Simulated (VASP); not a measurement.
Input of a VASP 6.6.1 run:

Contents of INCAR:

```
  PREC = Accurate
  ENCUT = 520
  EDIFF = 1E-6
  ISMEAR = 0
  SIGMA = 0.05
  LREAL = F
  LASPH = T
  NELM = 100
  ALGO = Normal
  ISIF = 2
  LWAVE = F
  LCHARG = T
  LDIPOL = T
  IDIPOL = 3
  DIPOL = 0.5 0.5 0.367
  GGA = PE
  IVDW = 12
  LELF = T
  LVHAR = T
  LVACPOTAV = T
  NBANDS = 27
```

KPOINTS

```
Automatic mesh
0
Gamma
  9 9 1
```

Contents of POSCAR:

```
Si3N
1.0
    3.8155170197      0.0000000000      0.0000000000
   -1.9077585099      3.3043346676      0.0000000000
    0.0000000000      0.0000000000     25.7913833664
Si N
6 2
Direct
    0.6666666667      0.3333333333      0.1550905565
    0.3333333333      0.6666666667      0.1859793801
    0.3333333333      0.6666666667      0.2774751471
    0.6666666667      0.3333333333      0.3070263804
    0.6666666667      0.3333333333      0.3997350368
    0.3333333333      0.6666666667      0.4261649408
    0.3333333333      1.1666666667      0.5696237056
    0.3333333333      1.1666666667      0.6122736087
```

Potentials or basis: VASP PAW PBE potentials, release 64 (Si, N).

The run is started by

```bash
$ cat potpaw_PBE.64/Si/POTCAR potpaw_PBE.64/N/POTCAR > POTCAR
$ mpirun -np 1 vasp_std > vasp.out
```

(1) What does it give for the band gap on the k mesh?

(2) Predict the largest force.

(3) Predict the dispersion energy per atom.

Results:

(1) zero (bands 17 and 18 overlap by 0.08 eV).

(2) 2.177 eV/Å.

(3) -0.222 eV.

Caveat: the standard files for N, O and F lose accuracy on very short bonds.

The PBE+D3(BJ) single point behind this (8 atoms in its input) needed 9.5 min on one MPI rank of Intel Xeon 6975P-C (Granite Rapids). The host was shared, so the time is rough.
